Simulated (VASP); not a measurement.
Wanted: the native input for a VASP 6.6.1 run.

* Task: single point
* Functional: PBE
* Potentials or basis: VASP PAW PBE potentials, release 64 (Na_pv, Cl)
* Cutoff: 520 eV
* k mesh: 6 × 6 × 4
* Occupations: gaussian, width 0.02 eV
* Spin: no spin polarisation
* Dipole correction: no
* Further INCAR settings: ALGO = Normal; EDIFF = 1e-06; NBANDS = 22

The structure of NaCl lies in POSCAR:

```
NaCl
1.0
    4.7850375441      0.0000000000      0.0000000000
   -2.3925187720      4.1439640712      0.0000000000
    0.0000000000      0.0000000000      5.6564990594
Na Cl
2 2
Direct
    0.3333333333      0.6666666667      0.9375150045
    0.6666666667      0.3333333333      0.4375150045
    0.3333333333      0.6666666667      0.4374849955
    0.6666666667      0.3333333333      0.9374849955
```

The cell was built from a structure type or drawn by symmetry, and may not be a known phase.

These files were run (other wordings do the same):

INCAR

```
PREC     = Accurate       # precision mode
ENCUT    = 520            # plane-wave cutoff, eV
EDIFF    = 1E-6           # SCF threshold, eV
ISMEAR   = 0              # smearing method
SIGMA    = 0.02           # smearing width, eV
LREAL    = F              # projectors in reciprocal space
LASPH    = T              # aspherical terms in the spheres
NELM     = 100            # most SCF steps
ALGO     = Normal         # electronic algorithm
ISIF     = 2              # what is computed and relaxed
LWAVE    = F              # write WAVECAR
LCHARG   = F              # write CHGCAR
GGA      = PE             # functional
NBANDS   = 22             # bands
```

KPOINTS

```
Automatic mesh
0
Gamma
  6 6 4
```

Potentials or basis: VASP PAW PBE potentials, release 64 (Na_pv, Cl).

Launch:

```console
$ cat potpaw_PBE.64/Na_pv/POTCAR potpaw_PBE.64/Cl/POTCAR > POTCAR
$ mpirun -np 1 vasp_std > vasp.out
```

It gave:

| Item | Value |
| --- | --- |
| Pressure | -0.1 GPa |
| Band gap on the k mesh | 4.74 eV |

It took 18 s on 1 thread of Intel(R) Xeon(R) 6975P-C (Granite Rapids), with other jobs on the host, peak memory 0.22 GiB.
